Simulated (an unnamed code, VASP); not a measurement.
# Two plane-wave programs on ZnCd3O4

```
Zn Cd O
1.0
     4.98417   -0.00126    0.00126
    -0.00102    5.02928    0.00430
     0.00127    0.00490    4.98412
Zn Cd O
1 3 4
Direct
  0.00005 0.99994 0.00002
  0.00040 0.50007 0.49998
  0.50019 0.00007 0.49990
  0.50021 0.50003 0.99988
  0.76762 0.76751 0.23231
  0.76767 0.23238 0.76787
  0.23196 0.76770 0.76795
  0.23190 0.23228 0.23209
```

Change from the starting cell: cell x1, atoms moved at random (sigma 0.1 Å) and cell strained at random (1.5 %), then relaxed without symmetry.

Alike in both runs: functional PBE; k mesh 4 × 4 × 4; occupations gaussian, width 0.2 eV; no spin polarisation.

The unnamed code relaxed the structure, and its values are those at the end. VASP's run is a single point on that final structure, the one shown.

|  | VASP | unnamed code |
| --- | --- | --- |
| version | VASP 6.6.1 | unnamed code |
| potentials or method | VASP PAW PBE potentials, release 64 (Zn, Cd_sv_GW, O) | scalar-relativistic, plane waves, PAW |
| plane-wave cutoff (eV) | 700 | 420 |
| valence electrons in the cell | 96 | 96 |

The unnamed code gave:

```
gap on the k mesh at the Fermi level (eV) : none
pressure (GPa)                            : 0.0
rms of the force components (eV/Å)        : 0.002
```

Task: Which values does VASP return?

Result: gap on the k mesh at the Fermi level (eV): none; pressure (GPa): 0.1; rms of the force components (eV/Å): 0.018.

A gap of «none» marks a metal or a gap that the smearing closes.

How long it took:

- unnamed code: 26 s of wall time on 4 threads of an AMD EPYC 7R43 (Zen 3), started by `dft run input.yaml --threads 4 --pin off --max-ram 8192MiB --backend cpu --events-out ev --progress --plain --runs-dir out`.

Each time is that of a single run on a shared host, so it is rough. The unnamed code's time covers its whole relaxation, of 5 steps. The unnamed code was a development build.
